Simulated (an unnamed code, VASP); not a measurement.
## Ag: VASP beside the unnamed code

The input INCAR:

```
SYSTEM = Ag
ALGO = Fast
EDIFF = 1E-6
ENCUT = 520
GGA = PE
ISIF = 2
ISMEAR = 0
LASPH = .True.
LCHARG = .True.
LELF = .True.
LREAL = .False.
LVHAR = .True.
LWAVE = .False.
NBANDS = 12
NELM = 60
PREC = Accurate
SIGMA = 0.15
```

Contents of KPOINTS:

```
k-points
0
Gamma
  20 20 20
  0 0 0
```

POSCAR

```
Ag
1.0
    0.0000000000      2.0124535000      2.0737465000
    2.0124535000      0.0000000000      2.0737465000
    2.0124535000      2.0124535000      0.0000000000
Ag
1
Direct
    0.0000000000      0.0000000000      0.0000000000
```

Input for the unnamed code:

```yaml
crystal:
  lattice:
    - [0.0, 2.0124535, 2.0737465]
    - [2.0124535, 0.0, 2.0737465]
    - [2.0124535, 2.0124535, 0.0]
  atoms:
    - { symbol: Ag, position: [0.0, 0.0, 0.0] }
basis:
  ecutwfc: 420
kpoints:
  mp_grid: { grid: [20, 20, 20] }
hamiltonian:
  xc: pbe
scf:
  occupations: { method: gaussian, width: 0.15 }
output:
  forces: true
  stress: true
  eigenvalues: true
  write_density: true
  write_potential: true
  elf: true
  volumetric_format: npy
```

Change from the starting cell: strain -0.015 along x and y, +0.015 along z, atoms carried along.

Alike in both runs: task single point; functional PBE; k mesh 20 × 20 × 20; occupations gaussian, width 0.15 eV; no spin polarisation.

```csv
,VASP,unnamed code
version,VASP 6.6.1,unnamed code
potentials or method,"VASP PAW PBE potentials, release 64 (Ag)","scalar-relativistic, plane waves, PAW"
plane-wave cutoff (eV),520,420
valence electrons in the cell,11,19
```

The unnamed code gave:

* gap on the k mesh at the Fermi level (eV): none
* pressure (GPa): 6.6
* traceless stress, the component that is largest in VASP (GPa): -0.97

Q: What did VASP give for the same quantities?

A: gap on the k mesh at the Fermi level (eV): none; pressure (GPa): 6.5; traceless stress, the component that is largest in VASP (GPa): -0.96.

A gap of «none» marks a metal or a gap that the smearing closes. With one functional, cell and mesh, what is left measures potentials, basis and numerics. VASP's potentials hold 11 valence electrons a cell and the unnamed code's 19, so a difference there can come from the potentials and not from the codes.

Run times:

|  | VASP | unnamed code |
| --- | --- | --- |
| wall time | not given | 9.6 s |
| run on | 1 core | 1 thread |
| processor | Intel Xeon 6975P-C (Granite Rapids) | Intel Xeon Platinum 8259CL (Skylake/Cascade Lake) |
| launch command | `mpirun -np 1 vasp_std > vasp.out` | `dft run input.yaml --threads 1 --pin off --max-ram 2560MiB --backend cpu --events-out ev --progress --plain --runs-dir out` |

Each time is that of a single run on a host shared with other jobs, which can slow it. A time includes anything else that the run computed. The unnamed code was a development build.
